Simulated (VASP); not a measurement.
# NiO (Fm-3m) in VASP: notebook

NiO is run at these levels: PBEsol+U; tasks: single point.

All numbers are computed with VASP 6.6.1; they aren't measurements. Logs are shortened: lines on timing, memory, paths and dates and some standing lists are left out, and cuts for length are marked.

## Step 1: The cell of the first run

Symmetry: Fm-3m, No. 225, cubic system. The conventional cell has a = 4.183 Å, b = 4.183 Å, c = 4.183 Å, α = 90.00°, β = 90.00°, γ = 90.00°. Within 2.8 Å of Ni (site symmetry m-3m) lie 6 O at 2.09 Å. Within 2.8 Å of O (site symmetry m-3m) lie 6 Ni at 2.09 Å.

## Step 2: Single point, PBEsol+U, collinear spin, antiferromagnetic start

Contents of INCAR:

```
SYSTEM = NiO
PREC = Accurate ; ENCUT = 520
EDIFF = 1E-7 ; ISMEAR = 0
SIGMA = 0.05 ; LREAL = .FALSE.
LASPH = .TRUE. ; NELM = 150
ALGO = Normal ; ISIF = 2
LWAVE = .FALSE. ; LCHARG = .FALSE.
ISPIN = 2 ; MAGMOM = 2 -2 0 0
LORBIT = 11 ; LMAXMIX = 4
LDAU = .TRUE. ; LDAUTYPE = 2
LDAUL = 2 -1 ; LDAUU = 5.5 0
LDAUJ = 0 0 ; LDAUPRINT = 1
GGA = PS ; NBANDS = 28
```

Contents of KPOINTS:

```
Automatic mesh
0
G
  9 9 9
  0 0 0
```

Contents of POSCAR:

```
NiO
1.0
    0.0000000000      2.0913095100      2.0913095100
    2.0913095100      0.0000000000      2.0913095100
    4.1826190200      4.1826190200      0.0000000000
Ni O
2 2
Direct
    0.0000000000      0.0000000000      0.0000000000
    0.0000000000      0.0000000000      0.5000000000
    0.5000000000      0.5000000000      0.2500000000
    0.5000000000      0.5000000000      0.7500000000
```

Potentials or basis: VASP PAW PBE potentials, release 64 (Ni, O).

Started as:

```
> cat potpaw_PBE.64/Ni/POTCAR potpaw_PBE.64/O/POTCAR > POTCAR
> mpirun -np 1 vasp_std > vasp.out
```

OUTCAR:

```text
SYSTEM = NiO
   PREC = Accurate
   ENCUT = 520
   EDIFF = 1E-7
   ISMEAR = 0
   LREAL = .FALSE.
   LASPH = .TRUE.
   NELM = 150
   ISIF = 2
   ISPIN = 2
   LORBIT = 11
   GGA = PS

 ion  position               nearest neighbor table
   1  0.000  0.000  0.000-   4 2.09   3 2.09   4 2.09   3 2.09   4 2.09   3 2.09   2 2.96   2 2.96
                             2 2.96   2 2.96   2 2.96   2 2.96
   2  0.000  0.000  0.500-   3 2.09   3 2.09   4 2.09   3 2.09   4 2.09   4 2.09   1 2.96   1 2.96
                             1 2.96   1 2.96   1 2.96   1 2.96
   3  0.500  0.500  0.250-   1 2.09   1 2.09   2 2.09   1 2.09   2 2.09   2 2.09
   4  0.500  0.500  0.750-   2 2.09   1 2.09   2 2.09   1 2.09   2 2.09   1 2.09

  LATTYP: Found a trigonal (rhomboedric) cell.
 ALAT       =     5.1226411937
 COS(alpha) =     0.8333333333

  Lattice vectors:

 A1 = (   4.1826190200,   2.0913095100,  -2.0913095100)
 A2 = (   2.0913095100,   2.0913095100,  -4.1826190200)
 A3 = (   2.0913095100,   4.1826190200,  -2.0913095100)

Analysis of symmetry for initial positions (statically):
=====================================================================
 Subroutine PRICEL returns following result:

  LATTYP: Found a face centered cubic cell.
 ALAT       =     4.1826190200
[... 12 lines left out ...]
 Subroutine GETGRP returns: Found 12 space group operations
 (whereof 12 operations were pure point group operations)
 out of a pool of 12 trial point group operations.

The static configuration has the point symmetry D_3d.

Analysis of symmetry for dynamics (positions and initial velocities):
=====================================================================
 Subroutine PRICEL returns following result:

  LATTYP: Found a face centered cubic cell.
 ALAT       =     4.1826190200
[... 12 lines left out ...]
 Subroutine GETGRP returns: Found 12 space group operations
 (whereof 12 operations were pure point group operations)
 out of a pool of 12 trial point group operations.

The dynamic configuration has the point symmetry D_3d.

Analysis of structural, dynamic, and magnetic symmetry:
=====================================================================
 Subroutine PRICEL returns following result:

  LATTYP: Found a face centered cubic cell.
 ALAT       =     4.1826190200
[... 12 lines left out ...]
 Subroutine GETGRP returns: Found 12 space group operations
 (whereof 12 operations were pure point group operations)
 out of a pool of 12 trial point group operations.

The overall configuration has the point symmetry D_3d.

 Subroutine INISYM returns: Found 12 space group operations
 (whereof 12 operations are pure point group operations),
 and found     2 'primitive' translations

----------------------------------------------------------------------------------------

                                     Primitive cell

  volume of cell :      18.2930

  direct lattice vectors                    reciprocal lattice vectors
     0.000000000  2.091309510  2.091309510    -0.239084649  0.239084649  0.239084649
     2.091309510  0.000000000  2.091309510     0.239084649 -0.239084649  0.239084649
     2.091309510  2.091309510  0.000000000     0.239084649  0.239084649 -0.239084649

  length of vectors
     2.957558272  2.957558272  2.957558272     0.414106759  0.414106759  0.414106759

  position of ions in fractional coordinates (direct lattice)
     0.000000000  0.000000000  0.000000000
     0.500000000  0.500000000  0.500000000

  ion indices of the primitive-cell ions
   primitive index   ion index
                 1           1
                 2           3
[... 140 lines left out ...]
  o =  0.1746  v =  0.0000  0.0000  0.0000  0.0000  0.0000  0.0000 -0.0005 -0.0056  0.0005 -1.0000      0.0000  0.0000  0.0000  0.0000  0.0000  0.0000  0.0000  0.0000  0.0000  0.0000
  o =  0.9785  v =  0.0000  0.0000  0.0000  0.0000  0.0000 -0.7619 -0.6352 -0.0006 -0.1266  0.0002      0.0000  0.0000  0.0000  0.0000  0.0000  0.0000  0.0000  0.0000  0.0000  0.0000
  o =  0.9785  v =  0.0000  0.0000  0.0000  0.0000  0.0000 -0.2936  0.5130 -0.0002 -0.8066 -0.0006      0.0000  0.0000  0.0000  0.0000  0.0000  0.0000  0.0000  0.0000  0.0000  0.0000
  o =  0.9785  v =  0.0000  0.0000  0.0000  0.0000  0.0000 -0.5774  0.5774  0.0000  0.5774  0.0000      0.0000  0.0000  0.0000  0.0000  0.0000  0.0000  0.0000  0.0000  0.0000  0.0000
  o =  0.9810  v =  0.5774 -0.5774 -0.0000 -0.5774  0.0000  0.0000  0.0000  0.0000  0.0000  0.0000      0.0000  0.0000  0.0000  0.0000  0.0000  0.0000  0.0000  0.0000  0.0000  0.0000
  o =  0.9810  v =  0.5842  0.7861  0.0010 -0.2019 -0.0010  0.0000  0.0000  0.0000  0.0000  0.0000      0.0000  0.0000  0.0000  0.0000  0.0000  0.0000  0.0000  0.0000  0.0000  0.0000
  o =  0.9810  v = -0.5704  0.2208 -0.0010 -0.7911 -0.0010  0.0000  0.0000  0.0000  0.0000  0.0000      0.0000  0.0000  0.0000  0.0000  0.0000  0.0000  0.0000  0.0000  0.0000  0.0000
  o =  1.0259  v =  0.0000  0.0010 -0.0000 -0.0010  1.0000  0.0000  0.0000  0.0000  0.0000  0.0000      0.0000  0.0000  0.0000  0.0000  0.0000  0.0000  0.0000  0.0000  0.0000  0.0000
  o =  1.0259  v =  0.0011  0.0006 -1.0000  0.0006 -0.0000  0.0000  0.0000  0.0000  0.0000  0.0000      0.0000  0.0000  0.0000  0.0000  0.0000  0.0000  0.0000  0.0000  0.0000  0.0000

atom =   2  type =  1  l = 2

 onsite density matrix

spin component  1

  0.9785 -0.0000  0.0004 -0.0000 -0.0000
 -0.0000  0.9785  0.0002  0.0000 -0.0004
  0.0004  0.0002  0.1746  0.0002 -0.0000
 -0.0000  0.0000  0.0002  0.9785  0.0004
 -0.0000 -0.0004 -0.0000  0.0004  0.1746

spin component  2

  0.9810  0.0000 -0.0001  0.0000  0.0000
  0.0000  0.9810 -0.0000 -0.0000  0.0000
 -0.0001 -0.0000  1.0259 -0.0000  0.0000
  0.0000 -0.0000 -0.0000  0.9810 -0.0000
  0.0000  0.0000  0.0000 -0.0000  1.0259

 occupancies and eigenvectors

  o =  0.1746  v = -0.0005 -0.0003  1.0000 -0.0003  0.0024  0.0000  0.0000  0.0000  0.0000  0.0000      0.0000  0.0000  0.0000  0.0000  0.0000  0.0000  0.0000  0.0000  0.0000  0.0000
  o =  0.1746  v = -0.0000 -0.0005  0.0024  0.0005 -1.0000  0.0000  0.0000  0.0000  0.0000  0.0000      0.0000  0.0000  0.0000  0.0000  0.0000  0.0000  0.0000  0.0000  0.0000  0.0000
  o =  0.9785  v = -0.7953 -0.2377 -0.0006 -0.5576 -0.0001  0.0000  0.0000  0.0000  0.0000  0.0000      0.0000  0.0000  0.0000  0.0000  0.0000  0.0000  0.0000  0.0000  0.0000  0.0000
  o =  0.9785  v =  0.1847  0.7811  0.0001 -0.5964 -0.0006  0.0000  0.0000  0.0000  0.0000  0.0000      0.0000  0.0000  0.0000  0.0000  0.0000  0.0000  0.0000  0.0000  0.0000  0.0000
  o =  0.9785  v = -0.5774  0.5774  0.0000  0.5774 -0.0000  0.0000  0.0000  0.0000  0.0000  0.0000      0.0000  0.0000  0.0000  0.0000  0.0000  0.0000  0.0000  0.0000  0.0000  0.0000
  o =  0.9810  v =  0.0000  0.0000  0.0000  0.0000  0.0000 -0.5774  0.5774 -0.0000  0.5774 -0.0000      0.0000  0.0000  0.0000  0.0000  0.0000  0.0000  0.0000  0.0000  0.0000  0.0000
  o =  0.9810  v =  0.0000  0.0000  0.0000  0.0000  0.0000  0.8163  0.4236  0.0014  0.3927 -0.0000      0.0000  0.0000  0.0000  0.0000  0.0000  0.0000  0.0000  0.0000  0.0000  0.0000
  o =  0.9810  v =  0.0000  0.0000  0.0000  0.0000  0.0000  0.0178 -0.6980  0.0000  0.7158  0.0014      0.0000  0.0000  0.0000  0.0000  0.0000  0.0000  0.0000  0.0000  0.0000  0.0000
  o =  1.0259  v =  0.0000  0.0000  0.0000  0.0000  0.0000  0.0000  0.0010  0.0000 -0.0010  1.0000      0.0000  0.0000  0.0000  0.0000  0.0000  0.0000  0.0000  0.0000  0.0000  0.0000
  o =  1.0259  v =  0.0000  0.0000  0.0000  0.0000  0.0000 -0.0011 -0.0006  1.0000 -0.0006 -0.0000      0.0000  0.0000  0.0000  0.0000  0.0000  0.0000  0.0000  0.0000  0.0000  0.0000

 number of electron      32.0000011 magnetization      -0.0000000

 Free energy of the ion-electron system (eV)
  ---------------------------------------------------
  ext. energy  EPLUGINS =         0.00000000
  ---------------------------------------------------
  free energy    TOTEN  =       -22.34563591 eV

  energy without entropy =      -22.34563591  energy(sigma->0) =      -22.34563591

 E-fermi :   6.3909     XC(G=0): -12.8859

 val. band max:        6.1196055131   @ k =   0.0000   0.0000   0.4444
 cond. band min:       9.2756131488   @ k =   0.2222   0.2222   0.0000
 fundamental gap:      3.1560076357
 Fermi energy:         6.3909388281

 spin component 1

 k-point     1 :       0.0000    0.0000    0.0000
  band No.  band energies     occupation
      1     -12.1586      1.00000
      2     -10.6962      1.00000
      3      -0.8248      1.00000
      4       0.3163      1.00000
      5       0.3163      1.00000
      6       2.3062      1.00000
[... 1481 lines left out ...]
     27      24.2905      0.00000
     28      28.1811      0.00000

 [... further k-points ...]

------------------------ aborting loop because EDIFF is reached ----------------------------------------

  FORCE on cell =-STRESS in cart. coord.  units (eV):
  Direction    XX          YY          ZZ          XY          YZ          ZX
  --------------------------------------------------------------------------------------
  -------------------------------------------------------------------------------------
  Total       -2.2452730     -2.2452730     -2.2452730     -0.0200608      0.0200608      0.0200608
  in kB      -98.3251933    -98.3251933    -98.3251933     -0.8785024      0.8785024      0.8785024
  external PRESSURE =     -98.3251933 kB  Pullay stress =       0.0000000 kB

 VOLUME and BASIS-vectors are now :
 -----------------------------------------------------------------------------
  energy-cutoff  :      520.00
  volume of cell :       36.59
      direct lattice vectors                 reciprocal lattice vectors
     0.000000000  2.091309510  2.091309510    -0.239084649  0.239084649  0.239084649
     2.091309510  0.000000000  2.091309510     0.239084649 -0.239084649  0.239084649
     4.182619020  4.182619020  0.000000000     0.119542324  0.119542324 -0.119542324

 POSITION                                       TOTAL-FORCE (eV/Angst)
 -----------------------------------------------------------------------------------
      0.00000      0.00000      0.00000         0.000000      0.000000      0.000000
      2.09131      2.09131      0.00000        -0.000000     -0.000000     -0.000000
      2.09131      2.09131      2.09131         0.000000      0.000000      0.000000
      4.18262      4.18262      2.09131        -0.000000     -0.000000     -0.000000
 -----------------------------------------------------------------------------------
    total drift:                                0.000000     -0.000000     -0.000000

  FREE ENERGIE OF THE ION-ELECTRON SYSTEM (eV)
  ---------------------------------------------------
  free  energy   TOTEN  =       -22.3456359119 eV

  energy  without entropy=      -22.3456359119  energy(sigma->0) =      -22.34563591

 total charge

# of ion       s       p       d       tot
------------------------------------------
    1        0.343   0.422   8.251   9.017
    2        0.343   0.422   8.251   9.017
    3        1.545   3.439   0.000   4.984
    4        1.545   3.439   0.000   4.984
--------------------------------------------------
tot          3.777   7.723  16.503  28.002

 magnetization (x)

# of ion       s       p       d       tot
------------------------------------------
    1       -0.004  -0.007   1.709   1.698
    2        0.004   0.007  -1.709  -1.698
    3        0.000   0.000   0.000   0.000
    4        0.000   0.000   0.000   0.000
--------------------------------------------------
tot          0.000   0.000   0.000   0.000
```

It took 85 s on 1 thread of Intel Xeon 6975P-C (Granite Rapids), shared host; peak memory 0.27 GiB.

What came out:

```yaml
Free_energy: -22.3456 eV
Pressure: -9.8 GPa
Band_gap_on_the_k_mesh: 3.16 eV
Net_moment: 0.00 μB per cell
Site_moments: Ni +1.70, -1.70; O +0.00 μB
Valence_electrons_inside_the_program's_atomic_spheres: Ni 9.02; O 4.98
```

Stress tensor (GPa, compression positive):
```
-9.83 -0.09  0.09
-0.09 -9.83  0.09
 0.09  0.09 -9.83
```

Eigenvalues of the final occupation matrices:
| site | spin | trace | eigenvalues |
| --- | --- | --- | --- |
| site 1 d | 1 | 4.99 | 0.98 0.98 0.98 1.03 1.03 |
| site 1 d | 2 | 3.28 | 0.17 0.17 0.98 0.98 0.98 |
| site 2 d | 1 | 3.28 | 0.17 0.17 0.98 0.98 0.98 |
| site 2 d | 2 | 4.99 | 0.98 0.98 0.98 1.03 1.03 |

Caveat: the cell stands under tension; the PAW data sets were made with another functional, which shifts forces and pressure a little; an odd mesh through Γ misses points on the zone boundary, where band edges can lie.

## Step 3: Single point, PBEsol+U, collinear spin, antiferromagnetic start

Contents of INCAR:

```
PREC     = Accurate       # precision mode
ENCUT    = 520            # plane-wave cutoff, eV
EDIFF    = 1E-6           # SCF threshold, eV
ISMEAR   = 0              # smearing method
SIGMA    = 0.05           # smearing width, eV
LREAL    = False          # projectors in reciprocal space
LASPH    = True           # aspherical terms in the spheres
NELM     = 150            # most SCF steps
ALGO     = Normal         # electronic algorithm
ISIF     = 2              # what is computed and relaxed
LWAVE    = False          # write WAVECAR
LCHARG   = False          # write CHGCAR
ISPIN    = 2              # spin polarisation
MAGMOM   = 1.8 -1.8 0 0   # initial moments
LORBIT   = 11             # projections on sites
LMAXMIX  = 4              # l up to which the mixer works
LDAU     = True           # DFT+U
LDAUTYPE = 2            
LDAUL    = 2 -1           # shell
LDAUU    = 5.5 0          # U, eV
LDAUJ    = 0 0          
LDAUPRINT= 1            
GGA      = PS             # functional
NBANDS   = 28             # bands
```

Contents of KPOINTS:

```
regular mesh
0
Gamma
  9 9 9
```

POSCAR is that of step 2.

Potentials or basis: VASP PAW PBE potentials, release 64 (Ni, O).

Started as:

```
> cat potpaw_PBE.64/Ni/POTCAR potpaw_PBE.64/O/POTCAR > POTCAR
> mpirun -np 1 vasp_std > vasp.out
```

Run time: 81 s. Hardware: 1 thread of Intel Xeon 6975P-C (Granite Rapids), shared host; peak memory 0.27 GiB.

The run converged. Its results:

* Free energy: -22.3456 eV
* Pressure: -9.8 GPa
* Band gap on the k mesh: 3.16 eV
* Net moment: 0.00 μB per cell
* Site moments: Ni +1.70, -1.70; O +0.00 μB
* Valence electrons inside the program's atomic spheres: Ni 9.02; O 4.98

Stress tensor (GPa, compression positive):
```
-9.83 -0.09  0.09
-0.09 -9.83  0.09
 0.09  0.09 -9.83
```

Levels at points of the mesh, in eV from the valence-band top:
Spin up:
```tsv
k point	band 13	band 14	band 15	band 16	band 17	band 18	band 19	band 20
(0.00, 0.00, 0.00)	-0.91	-0.90	-0.79	-0.79	3.24	3.93	3.93	7.13
```
Spin down:
| k point | band 14 | band 15 | band 16 | band 17 | band 18 | band 19 |
| --- | --- | --- | --- | --- | --- | --- |
| (0.00, 0.00, 0.00) | -0.90 | -0.79 | -0.79 | 3.24 | 3.93 | 3.93 |

Eigenvalues of the final occupation matrices:
| site | spin | trace | eigenvalues |
| --- | --- | --- | --- |
| site 1 d | 1 | 4.99 | 0.98 0.98 0.98 1.03 1.03 |
| site 1 d | 2 | 3.28 | 0.17 0.17 0.98 0.98 0.98 |
| site 2 d | 1 | 3.28 | 0.17 0.17 0.98 0.98 0.98 |
| site 2 d | 2 | 4.99 | 0.98 0.98 0.98 1.03 1.03 |

Caveat: the cell stands under tension; the PAW data sets were made with another functional, which shifts forces and pressure a little; an odd mesh through Γ misses points on the zone boundary, where band edges can lie.

(Continued in part 2 of 2.)
